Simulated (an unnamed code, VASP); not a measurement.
Pb in VASP and in the unnamed code

```xyz
2
Lattice="0.0000 3.3358 3.4390 3.5422 0.0000 3.4390 3.5422 3.3358 0.0000" Properties=species:S:1:pos:R:3 pbc="T T T"
Pb    3.5422    3.3358    3.4390
Pb    5.3133    5.0037    5.1585
```

Change from the starting cell: strain +0.0300 x Voigt [1, -1, 0, 0, 0, 0], atoms carried along.

Alike in both runs: task single point; functional LDA; k mesh 12 × 12 × 12; occupations gaussian, width 0.15 eV; no spin polarisation.

|  | VASP | unnamed code |
| --- | --- | --- |
| version | VASP 6.6.1 | unnamed code |
| potentials or method | VASP PAW LDA potentials, release 64 (Pb_d) | scalar-relativistic, plane waves, PAW |
| plane-wave cutoff (eV) | 520 | 420 |
| valence electrons in the cell | 28 | 28 |

VASP gave:

| Property | Result |
| --- | --- |
| gap on the k mesh at the Fermi level (eV) | none |
| pressure (GPa) | -0.7 |
| traceless stress, the component that is largest in VASP (GPa) | -0.38 |

Problem. What did the unnamed code give for the same quantities?

Solution. gap on the k mesh at the Fermi level (eV): none; pressure (GPa): -0.7; traceless stress, the component that is largest in VASP (GPa): -0.37.

LDA's correlation is that of Perdew and Zunger in VASP and of Perdew and Wang (1992) in the unnamed code. A gap of «none» marks a metal or a gap that the smearing closes.

Neither program's run includes spin-orbit coupling.

Cost of the runs:

|  | VASP | unnamed code |
| --- | --- | --- |
| wall time | not given | 27 s |
| run on | 1 core | 1 thread |
| processor | Intel Xeon Platinum 8488C (Sapphire Rapids) | not recorded |
| launch command | `mpirun -np 1 vasp_std > vasp.out` | `dft run input.yaml --threads 1 --pin off --max-ram 1228MiB --backend cpu --events-out ev --progress --plain --runs-dir out` |

Each run was timed once on a shared host, so it is rough. A run may also have computed things that aren't shown. The unnamed code was a development build. These times show the scale of the cost.
